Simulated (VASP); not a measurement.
# GaP (F-43m) in VASP: single point with r2SCAN

Aim: the single point of GaP with r2SCAN.

All numbers are computed with VASP 6.6.1; they aren't measurements. Logs are shortened: lines on timing, memory, paths and dates and some standing lists are left out, and cuts for length are marked.

### Step 1. The cell of the first run

The structure is cubic, space group F-43m (No. 216). The conventional cell has a = 5.439 Å, b = 5.439 Å, c = 5.439 Å, α = 90.00°, β = 90.00°, γ = 90.00°. Ga (site symmetry -43m) has 4 P at 2.35 Å within 3.1 Å. Within 3.1 Å of P (site symmetry -43m) lie 4 Ga at 2.35 Å.

### Step 2. Single point, r2SCAN

Contents of POSCAR:

```
GaP
1.0
    0.0000000000      2.7192533674      2.7192533674
    2.7192533674      0.0000000000      2.7192533674
    2.7192533674      2.7192533674      0.0000000000
Ga P
1 1
Direct
    0.0000000000      0.0000000000      0.0000000000
    0.2500000000      0.2500000000      0.2500000000
```

Contents of INCAR.step1:

```
  ALGO = Normal
  EDIFF = 1E-5
  ENCUT = 550
  GGA = PE
  GGA_COMPAT = False
  ISMEAR = 0
  LASPH = True
  LCHARG = False
  LREAL = False
  LWAVE = True
  NBANDS = 16
  NELM = 120
  PREC = Accurate
  SIGMA = 0.02
```

Contents of INCAR.step2:

```
  ALGO = Normal
  EDIFF = 1E-6
  ENCUT = 550
  GGA_COMPAT = False
  ISIF = 2
  ISMEAR = 0
  ISTART = 1
  LASPH = True
  LCHARG = True
  LELF = True
  LMIXTAU = True
  LREAL = False
  LVHAR = True
  LWAVE = False
  METAGGA = R2SCAN
  NBANDS = 16
  NELM = 120
  PREC = Accurate
  SIGMA = 0.02
```

Contents of KPOINTS:

```
k-points
0
Gamma
  10 10 10
```

Potentials or basis: VASP PAW PBE potentials, release 64 (Ga_d, P).

Command:

```
$ cat potpaw_PBE.64/Ga_d/POTCAR potpaw_PBE.64/P/POTCAR > POTCAR
$ cp INCAR.step1 INCAR
$ mpirun -np 1 vasp_std > vasp.out
$ cp INCAR.step2 INCAR
$ mpirun -np 1 vasp_std > vasp.out
```

OUTCAR:

```text
EDIFF = 1E-6
   ENCUT = 550
   ISIF = 2
   ISMEAR = 0
   ISTART = 1
   LASPH = True
   LREAL = False
   METAGGA = R2SCAN
   NELM = 120
   PREC = Accurate

 ion  position               nearest neighbor table
   1  0.000  0.000  0.000-   2 2.35   2 2.35   2 2.35   2 2.35
   2  0.250  0.250  0.250-   1 2.35   1 2.35   1 2.35   1 2.35

  LATTYP: Found a face centered cubic cell.
 ALAT       =     5.4385067348

  Lattice vectors:

 A1 = (   0.0000000000,   2.7192533674,   2.7192533674)
 A2 = (   2.7192533674,   0.0000000000,   2.7192533674)
 A3 = (   2.7192533674,   2.7192533674,   0.0000000000)

Analysis of symmetry for initial positions (statically):
=====================================================================
 Subroutine PRICEL returns:
 Original cell was already a primitive cell.

 Routine SETGRP: Setting up the symmetry group for a
 face centered cubic supercell.

 Subroutine GETGRP returns: Found 24 space group operations
 (whereof 24 operations were pure point group operations)
 out of a pool of 48 trial point group operations.

The static configuration has the point symmetry T_d .

Analysis of symmetry for dynamics (positions and initial velocities):
=====================================================================
 Subroutine PRICEL returns:
 Original cell was already a primitive cell.

 Routine SETGRP: Setting up the symmetry group for a
 face centered cubic supercell.

 Subroutine GETGRP returns: Found 24 space group operations
 (whereof 24 operations were pure point group operations)
 out of a pool of 48 trial point group operations.

The dynamic configuration has the point symmetry T_d .

 Subroutine INISYM returns: Found 24 space group operations
 (whereof 24 operations are pure point group operations),
 and found     1 'primitive' translations

----------------------------------------------------------------------------------------

                                     Primitive cell

  volume of cell :      40.2142

  direct lattice vectors                    reciprocal lattice vectors
     0.000000000  2.719253367  2.719253367    -0.183874002  0.183874002  0.183874002
     2.719253367  0.000000000  2.719253367     0.183874002 -0.183874002  0.183874002
     2.719253367  2.719253367  0.000000000     0.183874002  0.183874002 -0.183874002

  length of vectors
     3.845604992  3.845604992  3.845604992     0.318479114  0.318479114  0.318479114

  position of ions in fractional coordinates (direct lattice)
     0.000000000  0.000000000  0.000000000
     0.250000000  0.250000000  0.250000000

  ion indices of the primitive-cell ions
   primitive index   ion index
                 1           1
                 2           2

----------------------------------------------------------------------------------------

 KPOINTS: k-points

Automatic generation of k-mesh.
 Grid dimensions read from file:
 generate k-points for:   10   10   10

 Generating k-lattice:

  Cartesian coordinates                     Fractional coordinates (reciprocal lattice)
    -0.018387400  0.018387400  0.018387400     0.100000000  0.000000000  0.000000000
     0.018387400 -0.018387400  0.018387400     0.000000000  0.100000000  0.000000000
     0.018387400  0.018387400 -0.018387400     0.000000000  0.000000000  0.100000000

  Length of vectors
     0.031847911  0.031847911  0.031847911

  Shift w.r.t. Gamma in fractional coordinates (k-lattice)
     0.000000000  0.000000000  0.000000000

 Subroutine IBZKPT returns following result:
 ===========================================

 Found     47 irreducible k-points:

 Following reciprocal coordinates:
            Coordinates               Weight
  0.000000  0.000000  0.000000      1.000000
  0.100000  0.000000  0.000000      8.000000
  0.200000  0.000000  0.000000      8.000000
  0.300000  0.000000  0.000000      8.000000
  0.400000  0.000000  0.000000      8.000000
  0.500000  0.000000  0.000000      4.000000
[... 16 lines left out ...]
  0.300000  0.300000  0.000000      6.000000
  0.400000  0.300000  0.000000     24.000000
 [... further k-points ...]
   k-points           NKPTS =     47   k-points in BZ     NKDIM =     47   number of bands    NBANDS=     16
   number of dos      NEDOS =    301   number of ions     NIONS =      2
   total plane-waves  NPLWV =  27000
   dimension x,y,z NGX =    30 NGY =   30 NGZ =   30
   dimension x,y,z NGXF=    60 NGYF=   60 NGZF=   60
   ions per type =               1   1
   NGX,Y,Z   is equivalent  to a cutoff of  12.97, 12.97, 12.97 a.u.
   NGXF,Y,Z  is equivalent  to a cutoff of  25.94, 25.94, 25.94 a.u.
 SYSTEM =  unknown system
   PREC   = accura    normal or accurate (medium, high low for compatibility)
   ISTART =      1    job   : 0-new  1-cont  2-samecut
   ICHARG =      0    charge: 1-file 2-atom 10-const
   ISPIN  =      1    spin polarized calculation?
   LNONCOLLINEAR =      F non collinear calculations
   LSORBIT =      F    spin-orbit coupling
   LASPH  =      T    aspherical Exc in radial PAW
   ENCUT  =  550.0 eV  40.42 Ry    6.36 a.u.   7.35  7.35  7.35*2*pi/ulx,y,z
   NELM   =    120;   NELMIN=  2; NELMDL=  0     # of ELM steps
   EDIFF  = 0.1E-05   stopping-criterion for ELM
   LREAL  =      F    real-space projection
   EDIFFG = 0.1E-04   stopping-criterion for IOM
   NSW    =      0    number of steps for IOM
   IBRION =     -1    ionic relax: 0-MD 1-quasi-New 2-CG
   NFREE  =      0    steps in history (QN), initial steepest desc. (CG)
   ISIF   =      2    stress and relaxation
   ISYM   =      2    0-nonsym 1-usesym 2-fastsym
   POTIM  = 0.5000    time-step for ionic-motion
   TEBEG  =    0.0;   TEEND  =   0.0 temperature during run
   PSTRESS=    0.0 pullay stress
   NELECT =      18.0000    total number of electrons
   NUPDOWN=      -1.0000    fix difference up-down
   EMIN   =  10.00;   EMAX   =-10.00  energy-range for DOS
   EFERMI =   0.00;   METHOD = LEGACY
   ISMEAR =     0;   SIGMA  =   0.02  broadening in eV -4-tet -1-fermi 0-gaus
   EFERMI_NEDOS =   21; number of points for ismear=-14 and -15
   IALGO  =     38    algorithm
   IMIX   =      4    mixing-type and parameters
     AMIX     =   0.40;   BMIX     =  1.00
     AMIX_MAG =   1.60;   BMIX_MAG =  1.00
  volume/ion in A,a.u.               =      20.11       135.69
  Fermi-wavevector in a.u.,A,eV,Ry     =   1.252293  2.366491 21.337174  1.568238
  Thomas-Fermi vector in A             =   2.386200
   LORBIT       =      0    0 simple, 1 ext, 2 COOP (PROOUT), +10 PAW based schemes
   METAGGA = R2SCAN    functional components
   LHFCALC =     F    Hartree Fock is set to
   AEXX    =    0.0000 exact exchange contribution
   IVDW    =     0    specifies the selected vdW correction
   LEPSILON=     F    determine dielectric tensor
   LRPA    =     F    only Hartree local field effects (RPA)
 non-spin polarized calculation
 Gauss-broadening in eV      SIGMA  =   0.02
  energy-cutoff  :      550.00
  volume of cell :       40.21
 maximum number of plane-waves:      1243
 NGX is ok and might be reduce to    30

 number of electron      17.9999987 magnetization

 Free energy of the ion-electron system (eV)
  ---------------------------------------------------
  ext. energy  EPLUGINS =         0.00000000
  ---------------------------------------------------
  free energy    TOTEN  =       -21.46418108 eV

  energy without entropy =      -21.46418108  energy(sigma->0) =      -21.46418108

 E-fermi :   4.6374     XC(G=0): -10.5815

 val. band max:        4.5293400979   @ k =   0.0000   0.0000   0.0000
 cond. band min:       6.3829011572   @ k =   0.4000   0.4000   0.0000
 fundamental gap:      1.8535610592
 Fermi energy:         4.6374113560

 k-point     1 :       0.0000    0.0000    0.0000
  band No.  band energies     occupation
      1     -10.4700      2.00000
      2     -10.4700      2.00000
      3     -10.4700      2.00000
      4     -10.3542      2.00000
      5     -10.3542      2.00000
      6      -8.5437      2.00000
[... 8 lines left out ...]
     15      14.8116      0.00000
     16      14.8116      0.00000

 k-point     2 :       0.1000    0.0000    0.0000
  band No.  band energies     occupation
      1     -10.4812      2.00000
      2     -10.4666      2.00000
      3     -10.4666      2.00000
      4     -10.3542      2.00000
      5     -10.3542      2.00000
      6      -8.4050      2.00000
[... 8 lines left out ...]
     15      14.3399      0.00000
     16      14.6597      0.00000

 k-point     3 :       0.2000    0.0000    0.0000
  band No.  band energies     occupation
      1     -10.5077      2.00000
      2     -10.4583      2.00000
      3     -10.4583      2.00000
      4     -10.3537      2.00000
      5     -10.3537      2.00000
      6      -8.0045      2.00000
[... 8 lines left out ...]
     15      13.9128      0.00000
     16      15.3175      0.00000

 k-point     4 :       0.3000    0.0000    0.0000
  band No.  band energies     occupation
      1     -10.5366      2.00000
      2     -10.4495      2.00000
      3     -10.4495      2.00000
      4     -10.3515      2.00000
      5     -10.3515      2.00000
      6      -7.3943      2.00000
[... 8 lines left out ...]
     15      14.3598      0.00000
     16      14.9182      0.00000
[... 324 lines left out ...]
 k-point    22 :      -0.2000    0.2000    0.0000
  band No.  band energies     occupation
      1     -10.5435      2.00000
      2     -10.4442      2.00000
      3     -10.4423      2.00000
      4     -10.3578      2.00000
      5     -10.3497      2.00000
      6      -7.1864      2.00000
[... 8 lines left out ...]
     15      16.5761      0.00000
     16      17.3982      0.00000

 k-point    23 :       0.3000    0.3000    0.0000
  band No.  band energies     occupation
      1     -10.5669      2.00000
      2     -10.4239      2.00000
      3     -10.4239      2.00000
      4     -10.3780      2.00000
      5     -10.3386      2.00000
      6      -6.9996      2.00000
[... 8 lines left out ...]
     15      16.2286      0.00000
     16      19.1745      0.00000

 k-point    24 :       0.4000    0.3000    0.0000
  band No.  band energies     occupation
      1     -10.5805      2.00000
      2     -10.4173      2.00000
      3     -10.4152      2.00000
      4     -10.3809      2.00000
      5     -10.3363      2.00000
      6      -6.4521      2.00000
[... 8 lines left out ...]
     15      16.9432      0.00000
     16      19.1353      0.00000

 [... further k-points ...]

------------------------ aborting loop because EDIFF is reached ----------------------------------------

  FORCE on cell =-STRESS in cart. coord.  units (eV):
  Direction    XX          YY          ZZ          XY          YZ          ZX
  --------------------------------------------------------------------------------------
  -------------------------------------------------------------------------------------
  Total        0.1428196      0.1428196      0.1428196      0.0000000     -0.0000000     -0.0000000
  in kB        5.6900933      5.6900933      5.6900933      0.0000000     -0.0000000     -0.0000000
  external PRESSURE =       5.6900933 kB  Pullay stress =       0.0000000 kB

 VOLUME and BASIS-vectors are now :
 -----------------------------------------------------------------------------
  energy-cutoff  :      550.00
  volume of cell :       40.21
      direct lattice vectors                 reciprocal lattice vectors
     0.000000000  2.719253367  2.719253367    -0.183874002  0.183874002  0.183874002
     2.719253367  0.000000000  2.719253367     0.183874002 -0.183874002  0.183874002
     2.719253367  2.719253367  0.000000000     0.183874002  0.183874002 -0.183874002

 POSITION                                       TOTAL-FORCE (eV/Angst)
 -----------------------------------------------------------------------------------
      0.00000      0.00000      0.00000        -0.000000     -0.000000     -0.000000
      1.35963      1.35963      1.35963         0.000000      0.000000      0.000000
 -----------------------------------------------------------------------------------
    total drift:                               -0.000002     -0.000002     -0.000002

  FREE ENERGIE OF THE ION-ELECTRON SYSTEM (eV)
  ---------------------------------------------------
  free  energy   TOTEN  =       -21.4641810841 eV

  energy  without entropy=      -21.4641810841  energy(sigma->0) =      -21.46418108
```

Run time: 2.5 min. Hardware: 1 thread of Intel Xeon 8481C, shared host; peak memory 0.19 GiB.

What came out:

| Property | Result |
| --- | --- |
| Free energy | -21.4642 eV |
| Pressure | 0.6 GPa |
| Band gap on the k mesh | 1.85 eV (least direct gap 2.40 eV) |

Caveat: the PAW data sets were made with another functional, which shifts forces and pressure a little.
